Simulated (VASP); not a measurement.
# Be (P6_3/mmc) in VASP: notebook

The runs below take Be through single point, relaxation of cell and atoms, with PBE+D3(BJ).

Everything below comes from runs of VASP 6.6.1. Logs are shortened: lines on timing, memory, paths and dates and some standing lists are left out, and cuts for length are marked.

## Step 1: The cell of the first run

It takes space group P6_3/mmc (No. 194, hexagonal). The conventional cell has a = 2.224 Å, b = 2.224 Å, c = 3.474 Å, α = 90.00°, β = 90.00°, γ = 120.00°. Be (site symmetry -6m2) has 12 Be at 2.16 to 2.22 Å within 2.9 Å.

## Step 2: Single point, PBE+D3(BJ)

INCAR reads:

```
  PREC = Accurate
  ENCUT = 600
  EDIFF = 1E-6
  ISMEAR = 0
  SIGMA = 0.1
  LREAL = F
  LASPH = T
  NELM = 120
  ALGO = Normal
  ISIF = 2
  LWAVE = F
  LCHARG = F
  GGA = PE
  IVDW = 12
  NBANDS = 9
  GGA_COMPAT = F
```

KPOINTS reads:

```
regular mesh
0
Gamma
  9 9 6
```

POSCAR reads:

```
Be
1.0
    2.2237038425      0.0000000000      0.0000000000
   -1.1118519213      1.9257840181      0.0000000000
    0.0000000000      0.0000000000      3.4736294977
Be
2
Direct
    0.3333333333      0.6666666667      0.2500000000
    0.6666666667      0.3333333333      0.7500000000
```

Potentials or basis: VASP PAW PBE potentials, release 64 (Be).

The run is started by

```console
$ cat potpaw_PBE.64/Be/POTCAR > POTCAR
$ mpirun -np 1 vasp_std > vasp.out
```

OUTCAR:

```text
PREC = Accurate
   ENCUT = 600
   EDIFF = 1E-6
   ISMEAR = 0
   LREAL = F
   LASPH = T
   NELM = 120
   ISIF = 2
   GGA = PE
   IVDW = 12
 IVDW          = 12

 ion  position               nearest neighbor table
   1  0.333  0.667  0.250-   2 2.16   2 2.16   2 2.16   2 2.16   2 2.16   2 2.16
   2  0.667  0.333  0.750-   1 2.16   1 2.16   1 2.16   1 2.16   1 2.16   1 2.16

  LATTYP: Found a hexagonal cell.
 ALAT       =     2.2237038425
 C/A-ratio  =     1.5620917819

  Lattice vectors:

 A1 = (   2.2237038425,   0.0000000000,   0.0000000000)
 A2 = (  -1.1118519213,   1.9257840181,   0.0000000000)
 A3 = (   0.0000000000,   0.0000000000,   3.4736294977)

Analysis of symmetry for initial positions (statically):
=====================================================================
 Subroutine PRICEL returns:
 Original cell was already a primitive cell.

 Routine SETGRP: Setting up the symmetry group for a
 hexagonal supercell.

 Subroutine GETGRP returns: Found 24 space group operations
 (whereof 12 operations were pure point group operations)
 out of a pool of 24 trial point group operations.

The static configuration has the point symmetry D_3d.
 The point group associated with its full space group is D_6h.

Analysis of symmetry for dynamics (positions and initial velocities):
=====================================================================
 Subroutine PRICEL returns:
 Original cell was already a primitive cell.

 Routine SETGRP: Setting up the symmetry group for a
 hexagonal supercell.

 Subroutine GETGRP returns: Found 24 space group operations
 (whereof 12 operations were pure point group operations)
 out of a pool of 24 trial point group operations.

The dynamic configuration has the point symmetry D_3d.
 The point group associated with its full space group is D_6h.

 Subroutine INISYM returns: Found 24 space group operations
 (whereof 12 operations are pure point group operations),
 and found     1 'primitive' translations

----------------------------------------------------------------------------------------

                                     Primitive cell

  volume of cell :      14.8754

  direct lattice vectors                    reciprocal lattice vectors
     2.223703842  0.000000000  0.000000000     0.449700172  0.259634515  0.000000000
    -1.111851921  1.925784018  0.000000000     0.000000000  0.519269030  0.000000000
     0.000000000  0.000000000  3.473629498     0.000000000  0.000000000  0.287883322

  length of vectors
     2.223703842  2.223703843  3.473629498     0.519269030  0.519269030  0.287883322

  position of ions in fractional coordinates (direct lattice)
     0.333333333  0.666666667  0.250000000
     0.666666667  0.333333333  0.750000000

  ion indices of the primitive-cell ions
   primitive index   ion index
                 1           1
                 2           2

----------------------------------------------------------------------------------------

 KPOINTS: regular mesh

Automatic generation of k-mesh.
 Grid dimensions read from file:
 generate k-points for:    9    9    6

 Generating k-lattice:

  Cartesian coordinates                     Fractional coordinates (reciprocal lattice)
     0.049966686  0.028848279  0.000000000     0.111111111  0.000000000  0.000000000
     0.000000000  0.057696559  0.000000000     0.000000000  0.111111111  0.000000000
     0.000000000  0.000000000  0.047980554     0.000000000  0.000000000  0.166666667

  Length of vectors
     0.057696559  0.057696559  0.047980554

  Shift w.r.t. Gamma in fractional coordinates (k-lattice)
     0.000000000  0.000000000  0.000000000

 Subroutine IBZKPT returns following result:
 ===========================================

 Found     48 irreducible k-points:

 Following reciprocal coordinates:
            Coordinates               Weight
  0.000000  0.000000  0.000000      1.000000
  0.111111  0.000000  0.000000      6.000000
  0.222222  0.000000  0.000000      6.000000
  0.333333  0.000000  0.000000      6.000000
  0.444444  0.000000  0.000000      6.000000
  0.111111  0.111111  0.000000      6.000000
[... 16 lines left out ...]
  0.333333  0.222222  0.166667     24.000000
  0.333333  0.333333  0.166667      4.000000
 [... further k-points ...]
   k-points           NKPTS =     48   k-points in BZ     NKDIM =     48   number of bands    NBANDS=      9
   number of dos      NEDOS =    301   number of ions     NIONS =      2
   total plane-waves  NPLWV =   9072
   dimension x,y,z NGX =    18 NGY =   18 NGZ =   28
   dimension x,y,z NGXF=    36 NGYF=   36 NGZF=   56
   ions per type =               2
   NGX,Y,Z   is equivalent  to a cutoff of  13.46, 13.46, 13.40 a.u.
   NGXF,Y,Z  is equivalent  to a cutoff of  26.91, 26.91, 26.80 a.u.
 SYSTEM =  unknown system
   PREC   = accura    normal or accurate (medium, high low for compatibility)
   ISTART =      0    job   : 0-new  1-cont  2-samecut
   ICHARG =      2    charge: 1-file 2-atom 10-const
   ISPIN  =      1    spin polarized calculation?
   LNONCOLLINEAR =      F non collinear calculations
   LSORBIT =      F    spin-orbit coupling
   LASPH  =      T    aspherical Exc in radial PAW
   ENCUT  =  600.0 eV  44.10 Ry    6.64 a.u.   4.44  4.44  6.94*2*pi/ulx,y,z
   NELM   =    120;   NELMIN=  2; NELMDL= -5     # of ELM steps
   EDIFF  = 0.1E-05   stopping-criterion for ELM
   LREAL  =      F    real-space projection
   EDIFFG = 0.1E-04   stopping-criterion for IOM
   NSW    =      0    number of steps for IOM
   IBRION =     -1    ionic relax: 0-MD 1-quasi-New 2-CG
   NFREE  =      0    steps in history (QN), initial steepest desc. (CG)
   ISIF   =      2    stress and relaxation
   ISYM   =      2    0-nonsym 1-usesym 2-fastsym
   POTIM  = 0.5000    time-step for ionic-motion
   TEBEG  =    0.0;   TEEND  =   0.0 temperature during run
   PSTRESS=    0.0 pullay stress
   NELECT =       4.0000    total number of electrons
   NUPDOWN=      -1.0000    fix difference up-down
   EMIN   =  10.00;   EMAX   =-10.00  energy-range for DOS
   EFERMI =   0.00;   METHOD = LEGACY
   ISMEAR =     0;   SIGMA  =   0.10  broadening in eV -4-tet -1-fermi 0-gaus
   EFERMI_NEDOS =   21; number of points for ismear=-14 and -15
   IALGO  =     38    algorithm
   IMIX   =      4    mixing-type and parameters
     AMIX     =   0.40;   BMIX     =  1.00
     AMIX_MAG =   1.60;   BMIX_MAG =  1.00
  volume/ion in A,a.u.               =       7.44        50.19
  Fermi-wavevector in a.u.,A,eV,Ry     =   1.056669  1.996814 15.191566  1.116549
  Thomas-Fermi vector in A             =   2.191913
   LORBIT       =      0    0 simple, 1 ext, 2 COOP (PROOUT), +10 PAW based schemes
   GGA     = PE    functional components
   LHFCALC =     F    Hartree Fock is set to
   AEXX    =    0.0000 exact exchange contribution
   IVDW    =    12    specifies the selected vdW correction
   LEPSILON=     F    determine dielectric tensor
   LRPA    =     F    only Hartree local field effects (RPA)
 non-spin polarized calculation
 Gauss-broadening in eV      SIGMA  =   0.10
  energy-cutoff  :      600.00
  volume of cell :       14.88
 maximum number of plane-waves:       523
 NGX is ok and might be reduce to    18

 number of electron       4.0000000 magnetization

 Free energy of the ion-electron system (eV)
  ---------------------------------------------------
  ext. energy  EPLUGINS =         0.00000000
  ---------------------------------------------------
  free energy    TOTEN  =        -7.52645528 eV

  energy without entropy =       -7.52576583  energy(sigma->0) =       -7.52611055

 E-fermi :   7.2108     XC(G=0): -10.8077

 val. band max:        7.0271246662   @ k =   0.3333   0.1111   0.0000
 cond. band min:       7.2394141973   @ k =   0.3333   0.0000   0.0000
 fundamental gap:      0.2122895311
 Fermi energy:         7.2107750383

 k-point     1 :       0.0000    0.0000    0.0000
  band No.  band energies     occupation
      1      -4.1526      2.00000
      2       2.9511      2.00000
      3       9.0023      0.00000
      4      24.1473      0.00000
      5      24.1473      0.00000
      6      27.1628      0.00000
      7      27.1628      0.00000
      8      29.6960      0.00000
      9      35.5597      0.00000

 k-point     2 :       0.1111    0.0000    0.0000
  band No.  band energies     occupation
      1      -3.7916      2.00000
      2       3.4333      2.00000
      3       9.0773      0.00000
      4      21.5116      0.00000
      5      22.3762      0.00000
      6      27.1951      0.00000
      7      27.8559      0.00000
      8      28.8267      0.00000
      9      31.8712      0.00000

 k-point     3 :       0.2222    0.0000    0.0000
  band No.  band energies     occupation
      1      -2.7066      2.00000
      2       4.8733      2.00000
      3       9.1257      0.00000
      4      17.0328      0.00000
      5      19.9997      0.00000
      6      25.3720      0.00000
      7      25.8450      0.00000
      8      27.2707      0.00000
      9      28.3735      0.00000

 k-point     4 :       0.3333    0.0000    0.0000
  band No.  band energies     occupation
      1      -0.9061      2.00000
      2       7.2394      0.68546
      3       8.0360      0.00000
      4      14.3330      0.00000
      5      18.2609      0.00000
      6      20.2435      0.00000
      7      21.8638      0.00000
      8      26.1414      0.00000
      9      28.1330      0.00000
[... 205 lines left out ...]
 k-point    22 :       0.2222    0.2222    0.1667
  band No.  band energies     occupation
      1       0.4533      2.00000
      2       6.2151      2.00000
      3      11.2409      0.00000
      4      11.3461      0.00000
      5      15.3933      0.00000
      6      19.2555      0.00000
      7      21.9061      0.00000
      8      24.7153      0.00000
      9      27.4102      0.00000

 k-point    23 :       0.3333    0.2222    0.1667
  band No.  band energies     occupation
      1       2.9217      2.00000
      2       6.2472      2.00000
      3       9.1244      0.00000
      4      11.9954      0.00000
      5      13.8444      0.00000
      6      16.8908      0.00000
      7      21.8332      0.00000
      8      23.1607      0.00000
      9      25.5236      0.00000

 k-point    24 :       0.3333    0.3333    0.1667
  band No.  band energies     occupation
      1       5.1998      2.00000
      2       6.4334      2.00000
      3       6.4334      2.00000
      4      12.8398      0.00000
      5      14.4636      0.00000
      6      14.4636      0.00000
      7      22.6964      0.00000
      8      23.0381      0.00000
      9      23.0381      0.00000

 [... further k-points ...]

------------------------ aborting loop because EDIFF is reached ----------------------------------------

 Edisp (eV)   -0.75663

 E8    (eV) :    -0.2624

  FORCE on cell =-STRESS in cart. coord.  units (eV):
  Direction    XX          YY          ZZ          XY          YZ          ZX
  --------------------------------------------------------------------------------------
  -------------------------------------------------------------------------------------
  Total       0.00064     0.00064     0.04761    -0.00000     0.00000    -0.00000
  in kB       0.06929     0.06929     5.12758    -0.00000     0.00000    -0.00000
  external pressure =        1.76 kB  Pullay stress =        0.00 kB

 VOLUME and BASIS-vectors are now :
 -----------------------------------------------------------------------------
  energy-cutoff  :      600.00
  volume of cell :       14.88
      direct lattice vectors                 reciprocal lattice vectors
     2.223703842  0.000000000  0.000000000     0.449700172  0.259634515  0.000000000
    -1.111851921  1.925784018  0.000000000     0.000000000  0.519269030  0.000000000
     0.000000000  0.000000000  3.473629498     0.000000000  0.000000000  0.287883322

 POSITION                                       TOTAL-FORCE (eV/Angst)
 -----------------------------------------------------------------------------------
     -0.00000      1.28386      0.86841        -0.000000      0.000000      0.000000
      1.11185      0.64193      2.60522         0.000000     -0.000000      0.000000
 -----------------------------------------------------------------------------------
    total drift:                                0.000000     -0.000000      0.000000

  FREE ENERGIE OF THE ION-ELECTRON SYSTEM (eV)
  ---------------------------------------------------
  free  energy   TOTEN  =        -8.2830847902 eV

  energy  without entropy=       -8.2823953338  energy(sigma->0) =       -8.28274006
```

Run time: 3.7 s. Hardware: 1 thread of Intel Xeon Platinum 8375C at 2.90GHz (Ice Lake), shared host; peak memory 0.13 GiB.

Results:

```yaml
Free_energy: -8.2831 eV
Pressure: 0.2 GPa
Band_gap_on_the_k_mesh: zero (bands 2 and 3 overlap by 2.30 eV)
Dispersion_energy_per_atom: -0.378 eV
```

Stress tensor (GPa, compression positive):
```
0.01 0.00 0.00
0.00 0.01 0.00
0.00 0.00 0.51
```

Caveat: the k points lie up to 0.36 Å⁻¹ apart, too coarse for converged energies and pressures of a metal.

## Step 3: Single point, PBE+D3(BJ)

This run uses another cell than the first one, of 8.11 Å³/atom.

INCAR reads:

```
PREC = Accurate ; ENCUT = 600
EDIFF = 1E-6 ; ISMEAR = 0
SIGMA = 0.1 ; LREAL = False
LASPH = True ; NELM = 120
ALGO = Normal ; ISIF = 2
LWAVE = False ; LCHARG = True
GGA = PE ; IVDW = 12
LELF = True ; LVHAR = True
NBANDS = 9 ; GGA_COMPAT = False
```

KPOINTS is that of step 2.

POSCAR reads:

```
Be
1.0
    2.2858000000      0.0000000000      0.0000000000
   -1.1429000000      1.9795608700      0.0000000000
    0.0000000000      0.0000000000      3.5843000000
Be
2
Direct
    0.3333333300      0.6666666700      0.2500000000
    0.6666666700      0.3333333300      0.7500000000
```

Potentials or basis: VASP PAW PBE potentials, release 64 (Be).

The run is started by

```console
$ cat potpaw_PBE.64/Be/POTCAR > POTCAR
$ mpirun -np 1 vasp_std > vasp.out
```

Run time: 3.9 s. Hardware: 1 thread of Intel Xeon Platinum 8375C at 2.90GHz (Ice Lake), shared host; peak memory 0.14 GiB.

The run converged. Its results:

- Free energy: -8.2391 eV
- Pressure: -9.9 GPa
- Band gap on the k mesh: zero (bands 2 and 3 overlap by 2.16 eV)
- Dispersion energy per atom: -0.346 eV

Stress tensor (GPa, compression positive):
```
 -9.13   0.00   0.00
  0.00  -9.13   0.00
  0.00   0.00 -11.54
```

Levels at points of the mesh, in eV from the Fermi level:
| k point | band 1 | band 2 | band 3 | band 4 | band 5 |
| --- | --- | --- | --- | --- | --- |
| (0.00, 0.00, 0.00) | -10.92 | -4.02 | 1.39 | 15.89 | 15.89 |
| (0.00, 0.00, 0.50) | -8.76 | -8.76 | 10.92 | 10.92 | 17.52 |

Caveat: the cell stands under tension.

(Part 1 of 2 ends here.)

The gap in the log of VASP goes by the Fermi energy; the results here count the filled bands.